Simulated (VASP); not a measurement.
# AlTl2AuC6N6 (Imm2) in VASP: single point with PBE

Aim: the single point of AlTl2AuC6N6 with PBE.

Everything below comes from runs of VASP 6.6.1. Logs are shortened: lines on timing, memory, paths and dates and some standing lists are left out, and cuts for length are marked.

## Step 1: The cell of the first run

Symmetry: Imm2, No. 44, orthorhombic system. Conventional cell: a = 8.135 Å, b = 9.728 Å, c = 9.942 Å, α = 90.00°, β = 90.00°, γ = 90.00°. Within 2.6 Å of Al (site symmetry mm2) lie 6 N at 1.98 to 2.00 Å. Tl (site symmetry m) has 5 C at 2.76 to 3.67 Å and 5 N at 2.97 to 3.50 Å within 3.7 Å. C (site symmetry m) has 1 N at 1.18 Å within 1.6 Å. C (site symmetry m) has 1 N at 1.17 Å within 1.6 Å. Within 1.6 Å of C (site symmetry m) lie 1 N at 1.17 Å. Within 2.8 Å of Au (site symmetry mm2) lie 4 C at 2.09 to 2.12 Å. N (site symmetry m) has 1 C at 1.18 Å within 1.6 Å. Within 1.6 Å of N (site symmetry m) lie 1 C at 1.17 Å.

## Step 2: Single point, PBE

Input file INCAR:

```
ALGO     = Normal         # electronic algorithm
EDIFF    = 1E-6           # SCF threshold, eV
ENCUT    = 520            # plane-wave cutoff, eV
GGA      = PE             # functional
ISIF     = 2              # what is computed and relaxed
ISMEAR   = 0              # smearing method
LASPH    = True           # aspherical terms in the spheres
LCHARG   = False          # write CHGCAR
LREAL    = Auto         
LWAVE    = False          # write WAVECAR
NBANDS   = 61             # bands
NELM     = 60             # most SCF steps
PREC     = Accurate       # precision mode
SIGMA    = 0.02           # smearing width, eV
```

Input file KPOINTS:

```
k-points
0
Gamma
  4 4 4
```

Input file POSCAR:

```
AlTl2AuC6N6
1.0
   -4.0676317671      4.8639486395      4.9711463030
    4.0676317671     -4.8639486395      4.9711463030
    4.0676317671      4.8639486395     -4.9711463030
Al Tl C Au N
1 2 6 1 6
Direct
    0.9537095999      0.9537095999      0.0000000000
    0.9534662197      0.6729659470      0.2805002727
    0.3924656743      0.6729659470      0.7194997273
    0.6942578243      0.0098755541      0.6843822702
    0.7432726076      0.4543299869      0.7110573794
    0.1676250247      0.8833720712      0.7157470465
    0.3254932839      0.0098755541      0.3156177298
    0.1676250247      0.4518779782      0.2842529535
    0.7432726076      0.0322152282      0.2889426206
    0.6180581990      0.1180581990      0.5000000000
    0.7570344404      0.9619608774      0.7950735629
    0.8148440017      0.6407838425      0.8259398407
    0.0935454452      0.9210807316      0.8275352864
    0.1668873145      0.9619608774      0.2049264371
    0.0935454452      0.2660101588      0.1724647136
    0.8148440017      0.9889041610      0.1740601593
```

Potentials or basis: VASP PAW PBE potentials, release 64 (Al, Tl_d, C, Au, N).

On the command line:

```console
$ cat potpaw_PBE.64/Al/POTCAR potpaw_PBE.64/Tl_d/POTCAR potpaw_PBE.64/C/POTCAR potpaw_PBE.64/Au/POTCAR potpaw_PBE.64/N/POTCAR > POTCAR
$ mpirun -np 1 vasp_std > vasp.out
```

OUTCAR:

```text
EDIFF = 1E-6
   ENCUT = 520
   GGA = PE
   ISIF = 2
   ISMEAR = 0
   LASPH = True
   LREAL = Auto
   NELM = 60
   PREC = Accurate

 ion  position               nearest neighbor table
   1  0.954  0.954  0.000-  15 1.98  13 1.98  12 1.98  16 1.98  11 2.00  14 2.00
   2  0.953  0.673  0.281-   6 2.76   8 2.76
   3  0.392  0.673  0.719-   8 2.76   6 2.76
   4  0.694  0.010  0.684-  11 1.18  10 2.09
   5  0.743  0.454  0.711-  12 1.17  10 2.12
   6  0.168  0.883  0.716-  13 1.17   3 2.76   2 2.76
   7  0.325  0.010  0.316-  14 1.18  10 2.09
   8  0.168  0.452  0.284-  15 1.17   3 2.76   2 2.76
   9  0.743  0.032  0.289-  16 1.17  10 2.12
  10  0.618  0.118  0.500-   4 2.09   7 2.09   5 2.12   9 2.12
  11  0.757  0.962  0.795-   4 1.18   1 2.00
  12  0.815  0.641  0.826-   5 1.17   1 1.98
  13  0.094  0.921  0.828-   6 1.17   1 1.98
  14  0.167  0.962  0.205-   7 1.18   1 2.00
  15  0.094  0.266  0.172-   8 1.17   1 1.98
  16  0.815  0.989  0.174-   9 1.17   1 1.98

  LATTYP: Found a body centered orthorhombic cell.
 ALAT       =     8.1352635342
 B/A-ratio  =     1.1957691645
 C/A-ratio  =     1.2221229914

  Lattice vectors:

 A1 = (  -4.0676317671,   4.8639486395,   4.9711463030)
 A2 = (   4.0676317671,  -4.8639486395,   4.9711463030)
 A3 = (   4.0676317671,   4.8639486395,  -4.9711463030)

Analysis of symmetry for initial positions (statically):
=====================================================================
 Subroutine PRICEL returns:
 Original cell was already a primitive cell.

 Routine SETGRP: Setting up the symmetry group for a
 body centered orthorhombic supercell.

 Subroutine GETGRP returns: Found  4 space group operations
 (whereof  4 operations were pure point group operations)
 out of a pool of  8 trial point group operations.

The static configuration has the point symmetry C_2v.

Analysis of symmetry for dynamics (positions and initial velocities):
=====================================================================
 Subroutine PRICEL returns:
 Original cell was already a primitive cell.

 Routine SETGRP: Setting up the symmetry group for a
 body centered orthorhombic supercell.

 Subroutine GETGRP returns: Found  4 space group operations
 (whereof  4 operations were pure point group operations)
 out of a pool of  8 trial point group operations.

The dynamic configuration has the point symmetry C_2v.

 Subroutine INISYM returns: Found  4 space group operations
 (whereof  4 operations are pure point group operations),
 and found     1 'primitive' translations

----------------------------------------------------------------------------------------

                                     Primitive cell

  volume of cell :     393.4116

  direct lattice vectors                    reciprocal lattice vectors
    -4.067631767  4.863948640  4.971146303     0.000000000  0.102797138  0.100580423
     4.067631767 -4.863948640  4.971146303     0.122921648  0.000000000  0.100580423
     4.067631767  4.863948640 -4.971146303     0.122921648  0.102797138  0.000000000

  length of vectors
     8.057041649  8.057041649  8.057041649     0.143818195  0.158827432  0.160240392

  position of ions in fractional coordinates (direct lattice)
     0.953709600  0.953709600  0.000000000
     0.953466220  0.672965947  0.280500273
     0.392465674  0.672965947  0.719499727
     0.694257824  0.009875554  0.684382270
     0.743272608  0.454329987  0.711057379
     0.167625025  0.883372071  0.715747046
[... 8 lines left out ...]
     0.093545445  0.266010159  0.172464714
     0.814844002  0.988904161  0.174060159

  ion indices of the primitive-cell ions
   primitive index   ion index
                 1           1
                 2           2
                 3           3
                 4           4
                 5           5
                 6           6
[... 8 lines left out ...]
                15          15
                16          16

----------------------------------------------------------------------------------------

 KPOINTS: k-points

Automatic generation of k-mesh.
 Grid dimensions read from file:
 generate k-points for:    4    4    4

 Generating k-lattice:

  Cartesian coordinates                     Fractional coordinates (reciprocal lattice)
     0.000000000  0.025699285  0.025145106     0.250000000  0.000000000  0.000000000
     0.030730412  0.000000000  0.025145106     0.000000000  0.250000000  0.000000000
     0.030730412  0.025699285  0.000000000     0.000000000  0.000000000  0.250000000

  Length of vectors
     0.035954549  0.039706858  0.040060098

  Shift w.r.t. Gamma in fractional coordinates (k-lattice)
     0.000000000  0.000000000  0.000000000

 Subroutine IBZKPT returns following result:
 ===========================================

 Found     18 irreducible k-points:

 Following reciprocal coordinates:
            Coordinates               Weight
  0.000000  0.000000  0.000000      1.000000
  0.250000 -0.000000  0.000000      4.000000
  0.500000 -0.000000  0.000000      2.000000
 -0.000000  0.250000  0.000000      4.000000
  0.250000  0.250000  0.000000      8.000000
  0.500000  0.250000  0.000000      8.000000
[... 10 lines left out ...]
 -0.250000 -0.250000  0.250000      2.000000
  0.500000  0.500000  0.500000      1.000000
   k-points           NKPTS =     18   k-points in BZ     NKDIM =     18   number of bands    NBANDS=     61
   number of dos      NEDOS =    301   number of ions     NIONS =     16
   total plane-waves  NPLWV = 216000
   dimension x,y,z NGX =    60 NGY =   60 NGZ =   60
   dimension x,y,z NGXF=   120 NGYF=  120 NGZF=  120
   ions per type =               1   2   6   1   6
   NGX,Y,Z   is equivalent  to a cutoff of  12.38, 12.38, 12.38 a.u.
   NGXF,Y,Z  is equivalent  to a cutoff of  24.76, 24.76, 24.76 a.u.
 SYSTEM =  unknown system
   PREC   = accura    normal or accurate (medium, high low for compatibility)
   ISTART =      0    job   : 0-new  1-cont  2-samecut
   ICHARG =      2    charge: 1-file 2-atom 10-const
   ISPIN  =      1    spin polarized calculation?
   LNONCOLLINEAR =      F non collinear calculations
   LSORBIT =      F    spin-orbit coupling
   LASPH  =      T    aspherical Exc in radial PAW
   ENCUT  =  520.0 eV  38.22 Ry    6.18 a.u.  14.98 14.98 14.98*2*pi/ulx,y,z
   NELM   =     60;   NELMIN=  2; NELMDL= -5     # of ELM steps
   EDIFF  = 0.1E-05   stopping-criterion for ELM
   LREAL  =      T    real-space projection
   EDIFFG = 0.1E-04   stopping-criterion for IOM
   NSW    =      0    number of steps for IOM
   IBRION =     -1    ionic relax: 0-MD 1-quasi-New 2-CG
   NFREE  =      0    steps in history (QN), initial steepest desc. (CG)
   ISIF   =      2    stress and relaxation
   ISYM   =      2    0-nonsym 1-usesym 2-fastsym
   POTIM  = 0.5000    time-step for ionic-motion
   TEBEG  =    0.0;   TEEND  =   0.0 temperature during run
   PSTRESS=    0.0 pullay stress
   NELECT =      94.0000    total number of electrons
   NUPDOWN=      -1.0000    fix difference up-down
   EMIN   =  10.00;   EMAX   =-10.00  energy-range for DOS
   EFERMI =   0.00;   METHOD = LEGACY
   ISMEAR =     0;   SIGMA  =   0.02  broadening in eV -4-tet -1-fermi 0-gaus
   EFERMI_NEDOS =   21; number of points for ismear=-14 and -15
   IALGO  =     38    algorithm
   IMIX   =      4    mixing-type and parameters
     AMIX     =   0.40;   BMIX     =  1.00
     AMIX_MAG =   1.60;   BMIX_MAG =  1.00
  volume/ion in A,a.u.               =      24.59       165.93
  Fermi-wavevector in a.u.,A,eV,Ry     =   1.015863  1.919702 14.040903  1.031977
  Thomas-Fermi vector in A             =   2.149173
   LORBIT       =      0    0 simple, 1 ext, 2 COOP (PROOUT), +10 PAW based schemes
   GGA     = PE    functional components
   LHFCALC =     F    Hartree Fock is set to
   AEXX    =    0.0000 exact exchange contribution
   IVDW    =     0    specifies the selected vdW correction
   LEPSILON=     F    determine dielectric tensor
   LRPA    =     F    only Hartree local field effects (RPA)
 non-spin polarized calculation
 Gauss-broadening in eV      SIGMA  =   0.02
  energy-cutoff  :      520.00
  volume of cell :      393.41
 maximum number of plane-waves:     10634
   NGX = 29   NGY = 29   NGZ = 29

 number of electron      94.0000004 magnetization

 Free energy of the ion-electron system (eV)
  ---------------------------------------------------
  ext. energy  EPLUGINS =         0.00000000
  ---------------------------------------------------
  free energy    TOTEN  =      -113.37537181 eV

  energy without entropy =     -113.37537181  energy(sigma->0) =     -113.37537181

 E-fermi :  -0.6680     XC(G=0):  -6.8605

 val. band max:       -0.7804656874   @ k =  -0.2500   0.2500   0.2500
 cond. band min:       2.2637305702   @ k =   0.5000   0.5000   0.5000
 fundamental gap:      3.0441962576
 Fermi energy:        -0.6680404881

 k-point     1 :       0.0000    0.0000    0.0000
  band No.  band energies     occupation
      1     -18.2462      2.00000
      2     -17.9727      2.00000
      3     -17.9348      2.00000
      4     -17.9328      2.00000
      5     -17.8330      2.00000
      6     -17.8254      2.00000
[... 51 lines left out ...]
     58       4.4539      0.00000
     59       4.7735      0.00000

 k-point     2 :       0.2500   -0.0000    0.0000
  band No.  band energies     occupation
      1     -18.2420      2.00000
      2     -17.9727      2.00000
      3     -17.9408      2.00000
      4     -17.9313      2.00000
      5     -17.8330      2.00000
      6     -17.8260      2.00000
[... 51 lines left out ...]
     58       4.4396      0.00000
     59       4.6727      0.00000

 k-point     3 :       0.5000   -0.0000    0.0000
  band No.  band energies     occupation
      1     -18.2377      2.00000
      2     -17.9727      2.00000
      3     -17.9464      2.00000
      4     -17.9301      2.00000
      5     -17.8331      2.00000
      6     -17.8267      2.00000
[... 865 lines left out ...]
      4     -17.9350      2.00000
      5     -17.8331      2.00000
      6     -17.8308      2.00000
[... 51 lines left out ...]
     58       4.2339      0.00000
     59       4.4234      0.00000

 k-point    18 :       0.5000    0.5000    0.5000
  band No.  band energies     occupation
      1     -18.2325      2.00000
      2     -17.9728      2.00000
      3     -17.9382      2.00000
      4     -17.9353      2.00000
      5     -17.8363      2.00000
      6     -17.8331      2.00000
[... 51 lines left out ...]
     58       4.1398      0.00000
     59       4.2708      0.00000
 [bands above 59 left out]

------------------------ aborting loop because EDIFF is reached ----------------------------------------

  FORCE on cell =-STRESS in cart. coord.  units (eV):
  Direction    XX          YY          ZZ          XY          YZ          ZX
  --------------------------------------------------------------------------------------
  -------------------------------------------------------------------------------------
  Total        0.7576120      0.3523652      0.5802357      0.0000000      0.0000000      0.0000000
  in kB        3.0853915      1.4350152      2.3630227      0.0000000      0.0000000      0.0000000
  external PRESSURE =       2.2944765 kB  Pullay stress =       0.0000000 kB

 VOLUME and BASIS-vectors are now :
 -----------------------------------------------------------------------------
  energy-cutoff  :      520.00
  volume of cell :      393.41
      direct lattice vectors                 reciprocal lattice vectors
    -4.067631767  4.863948640  4.971146303     0.000000000  0.102797138  0.100580423
     4.067631767 -4.863948640  4.971146303     0.122921648  0.000000000  0.100580423
     4.067631767  4.863948640 -4.971146303     0.122921648  0.102797138  0.000000000

 POSITION                                       TOTAL-FORCE (eV/Angst)
 -----------------------------------------------------------------------------------
      0.00000      0.00000      9.48206         0.000000      0.000000      0.001841
      0.00000      2.72868      6.69082         0.000000      0.001001     -0.002143
      4.06763      2.13527      1.71968         0.000000     -0.001001     -0.002143
     -0.00000      6.65760      0.09819        -0.000000     -0.323763      0.140201
      1.71701      4.86395      2.41869        -0.291995     -0.000000     -0.221304
      5.82279      0.00000      1.66658        -0.308176      0.000000      0.248878
[... 8 lines left out ...]
      1.40305     -0.00000      0.93006        -0.312273      0.000000     -0.258503
      1.41603     -0.00000      8.10142        -0.292876      0.000000      0.225146
 -----------------------------------------------------------------------------------
    total drift:                                0.000001      0.000000      0.016082

  FREE ENERGIE OF THE ION-ELECTRON SYSTEM (eV)
  ---------------------------------------------------
  free  energy   TOTEN  =      -113.3753718072 eV

  energy  without entropy=     -113.3753718072  energy(sigma->0) =     -113.37537181
```

Run time: 7.9 min. Hardware: 1 thread of Intel Xeon 6975P-C (Granite Rapids), shared host; peak memory 0.66 GiB.

What came out:

```yaml
Free_energy: -113.3754 eV
Pressure: 0.2 GPa
Largest_force: 0.405 eV/Å
Band_gap_on_the_k_mesh: 3.04 eV (least direct gap 3.11 eV)
```

Forces in eV/Å, atoms in the order of the input:
```
Al   0.000  0.000  0.002
Tl   0.000  0.001 -0.002
Tl   0.000 -0.001 -0.002
C    0.000 -0.324  0.140
C   -0.292  0.000 -0.221
C   -0.308  0.000  0.249
C    0.000  0.324  0.140
C    0.308  0.000  0.249
C    0.292  0.000 -0.221
Au   0.000  0.000 -0.002
N    0.000  0.325 -0.132
N    0.293  0.000  0.225
N    0.312  0.000 -0.259
N    0.000 -0.325 -0.132
N   -0.312  0.000 -0.259
N   -0.293  0.000  0.225
```

Stress tensor (GPa, compression positive):
```
0.31 0.00 0.00
0.00 0.14 0.00
0.00 0.00 0.24
```

Caveat: spin-orbit coupling is left out, which moves the levels of the heavy elements. A k mesh can miss the band edges.
